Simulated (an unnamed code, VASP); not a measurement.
## In4Sb in VASP and in the unnamed code

Contents of INCAR:

```
SYSTEM = In4Sb
PREC = Accurate
ENCUT = 600
EDIFF = 1E-6
ISMEAR = 0
SIGMA = 0.1
LREAL = .False.
LASPH = .True.
NELM = 60
ALGO = Normal
ISIF = 3
LWAVE = .False.
LCHARG = .False.
GGA = PE
IBRION = 2
NSW = 90
EDIFFG = -0.04
```

KPOINTS

```
regular mesh
0
Gamma
  4 4 4
  0 0 0
```

The input POSCAR:

```
In4Sb
1.0
    5.2442391700      0.0000000000      0.0000000000
    0.0000000000      5.2442391700      0.0000000000
    0.0000000000      0.0000000000      5.2442391700
In Sb
4 1
Direct
    0.2500000000      0.2500000000      0.2500000000
    0.7500000000      0.7500000000      0.2500000000
    0.2500000000      0.7500000000      0.7500000000
    0.7500000000      0.2500000000      0.7500000000
    0.0000000000      0.0000000000      0.0000000000
```

Input for the unnamed code:

```yaml
crystal:
  lattice:
    - [5.24423917, 0.0, 0.0]
    - [0.0, 5.24423917, 0.0]
    - [0.0, 0.0, 5.24423917]
  atoms:
    - { symbol: In, position: [0.25, 0.25, 0.25] }
    - { symbol: In, position: [0.75, 0.75, 0.25] }
    - { symbol: In, position: [0.25, 0.75, 0.75] }
    - { symbol: In, position: [0.75, 0.25, 0.75] }
    - { symbol: Sb, position: [0.0, 0.0, 0.0] }
basis:
  ecutwfc: 420
kpoints:
  mp_grid: { grid: [4, 4, 4] }
hamiltonian:
  xc: pbe
scf:
  occupations: { method: gaussian, width: 0.1 }
  lower_state_search: "off"
output:
  forces: true
  stress: true
  eigenvalues: true
relax:
  adjacent_minimum: "off"
  f_tol: 0.04
  max_steps: 70
  cell: { stress_tol: 0.4 }
```

Change from the starting cell: species swapped into the SnI4 type (P-43m, No. 215).

Alike in both runs: task relaxation of cell and atoms; functional PBE; k mesh 4 × 4 × 4; occupations gaussian, width 0.1 eV; no spin polarisation.

|  | VASP | unnamed code |
| --- | --- | --- |
| version | VASP 6.6.1 | unnamed code |
| potentials or method | VASP PAW PBE potentials, release 64 (In_d, Sb), cutoff 600 eV | scalar-relativistic, plane waves, PAW |
| valence electrons in the cell | 57 | 67 |

|  | VASP | unnamed code | unnamed code less VASP |
| --- | --- | --- | --- |
| gap on the k mesh at the Fermi level, each at its own relaxed structure (eV) | none | none | - |
| relaxed volume (Å³/atom) | 33.67 | 33.43 | -0.247 |
| relaxed length of the cell vector where the two differ most in proportion (Å) | 5.522 | 5.508 | -0.0135 |

A gap of «none» marks a metal or a gap that the smearing closes. VASP's potentials hold 57 valence electrons a cell and the unnamed code's 67, so a difference there can come from the potentials and not from the codes.

Neither program's run includes spin-orbit coupling. Noted on VASP's run: the volume moved by over 15 %.

Time and hardware:

|  | VASP | unnamed code |
| --- | --- | --- |
| wall time | not given | 14 s |
| run on | 1 core | 1 thread |
| processor | AMD EPYC 9R45 (Zen 5) | AMD EPYC 9R45 (Zen 5) |
| launch command | `mpirun -np 1 vasp_std > vasp.out` | `dft run input.yaml --threads 1 --pin off --max-ram 2560MiB --backend cpu --events-out ev --progress --plain --runs-dir out` |

Each time is that of a single run on a host shared with other jobs, which can slow it. The unnamed code's time covers its whole relaxation, of 7 steps. The unnamed code was a development build.
